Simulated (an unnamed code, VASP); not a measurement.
# TiB4 in VASP and in the unnamed code

```
Ti B
1.0
     1.51953   -2.59156    0.00031
     1.51953    2.59156    0.00031
    -0.53419    0.00000    4.85874
Ti B
1 4
Direct
  0.00000 0.00000 0.00000
  0.58061 0.24108 0.67157
  0.24108 0.58061 0.67157
  0.75892 0.41939 0.32843
  0.41939 0.75892 0.32843
```

Change from the starting cell: the structure that the rattled cell fell into.

Alike in both runs: functional PBE; dispersion D3(BJ); k mesh 14 × 14 × 8; occupations gaussian, width 0.1 eV; no spin polarisation.

The unnamed code relaxed the structure, and its values are those at the end. VASP's run is a single point on that final structure, the one shown.

|  | VASP | unnamed code |
| --- | --- | --- |
| version | VASP 6.6.1 | unnamed code |
| potentials or method | VASP PAW PBE potentials, release 64 (Ti_sv, B), cutoff 520 eV | scalar-relativistic, plane waves, PAW |
| valence electrons in the cell | 24 | 24 |

|  | VASP | unnamed code | unnamed code less VASP |
| --- | --- | --- | --- |
| gap on the k mesh at the Fermi level (eV) | none | none | - |
| pressure (GPa) | 0.1 | 0.0 | -0.13 |
| rms of the force components (eV/Å) | 0.003 | 0.001 | -0.0021 |

A gap of «none» marks a metal or a gap that the smearing closes.

Run times:

- unnamed code: 48 s of wall time on 1 thread of an Intel Xeon Platinum 8488C (Sapphire Rapids), started by `dft run input.yaml --threads 1 --pin off --max-ram 2048MiB --backend cpu --events-out ev --progress --plain --runs-dir out`.

Each run was timed once on a shared host, so it is rough. The unnamed code's time covers its whole relaxation, of 4 steps. The unnamed code was a development build.
